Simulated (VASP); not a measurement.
A run of VASP 6.6.1 is set up as follows.

INCAR

```
SYSTEM = Sb
PREC = Accurate
ENCUT = 500
EDIFF = 1E-6
ISMEAR = 0
SIGMA = 0.1
LREAL = .False.
LASPH = .True.
NELM = 120
ALGO = Normal
ISIF = 2
LWAVE = .False.
LCHARG = .False.
GGA = PS
NBANDS = 18
GGA_COMPAT = .False.
```

File KPOINTS:

```
regular mesh
0
Gamma
  6 6 2
  0 0 0
```

POSCAR

```
Sb
1.0
    2.7025062054     -1.9069726425      0.0000000000
    2.7025062054      1.9069726425      0.0000000000
    0.0000000000      0.0000000000     10.1018411890
Sb
4
Direct
    0.7582959670      0.2417040330      0.1301922818
    0.7417040330      0.2582959670      0.6301922818
    0.2417040330      0.7582959670      0.8698077182
    0.2582959670      0.7417040330      0.3698077182
```

Potentials or basis: VASP PAW PBE potentials, release 64 (Sb).

Command:

```console
$ cat potpaw_PBE.64/Sb/POTCAR > POTCAR
$ mpirun -np 1 vasp_std > vasp.out
```

Task: What does it give for the pressure?

Result: 0.1 GPa.

Task: What does it give for the band gap on the k mesh?

Result: Zero (bands 10 and 11 overlap by 5.83 eV).

Task: Estimate the largest force.

Result: 0.032 eV/Å.

Forces in eV/Å, atoms in the order of the input:
```
Sb   0.000  0.017 -0.028
Sb   0.000 -0.017 -0.028
Sb   0.000 -0.017  0.028
Sb   0.000  0.017  0.028
```

Caveat: the PAW data sets were made with another functional, which shifts forces and pressure a little; spin-orbit coupling is left out, which moves the levels of the heavy elements.

Time and hardware: the PBEsol single point behind this (4 atoms in its input) took 38 s of wall time on one MPI rank of Intel Xeon 8481C. The host was shared, so the time is rough.
